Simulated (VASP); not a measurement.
Here is a VASP 6.6.1 calculation.

Contents of INCAR:

```
PREC = Accurate ; ENCUT = 500
EDIFF = 1E-8 ; ISMEAR = 0
SIGMA = 0.01 ; LREAL = F
LASPH = T ; NELM = 120
ALGO = Normal ; ISIF = 2
LWAVE = F ; LCHARG = F
GGA = PE ; IBRION = 8
NSW = 1 ; LEPSILON = T
GGA_COMPAT = F
```

Contents of KPOINTS:

```
Automatic mesh
0
Gamma
  8 8 8
```

The input POSCAR:

```
AgBr
1.0
    0.0000000000      2.9204202247      2.9204202247
    2.9204202247      0.0000000000      2.9204202247
    2.9204202247      2.9204202247      0.0000000000
Ag Br
1 1
Direct
    0.0000000000      0.0000000000      0.0000000000
    0.5000000000      0.5000000000      0.5000000000
```

Potentials or basis: VASP PAW PBE potentials, release 64 (Ag, Br).

Command:

```bash
$ cat potpaw_PBE.64/Ag/POTCAR potpaw_PBE.64/Br/POTCAR > POTCAR
$ mpirun -np 1 vasp_std > vasp.out
```

**Question.** Predict the electronic dielectric tensor (diagonal).

**Answer.** 5.90.

**Question.** What does it give for the Born charges (mean of the diagonal)?

**Answer.** Ag +1.54; Br -1.54 e.

**Question.** Estimate the highest phonon frequency at Γ, LO-TO splitting left out.

**Answer.** 68 cm⁻¹.

Born effective charge tensors (e):
atom 1, Ag
```
1.54 0.00 0.00
0.00 1.54 0.00
0.00 0.00 1.54
```
atom 2, Br
```
-1.54  0.00  0.00
 0.00 -1.54  0.00
 0.00  0.00 -1.54
```

Timing: the PBE phonon run behind this took 4.1 min of wall time on one MPI rank of AMD EPYC 7R13 (Zen 3). The host was shared with other jobs.
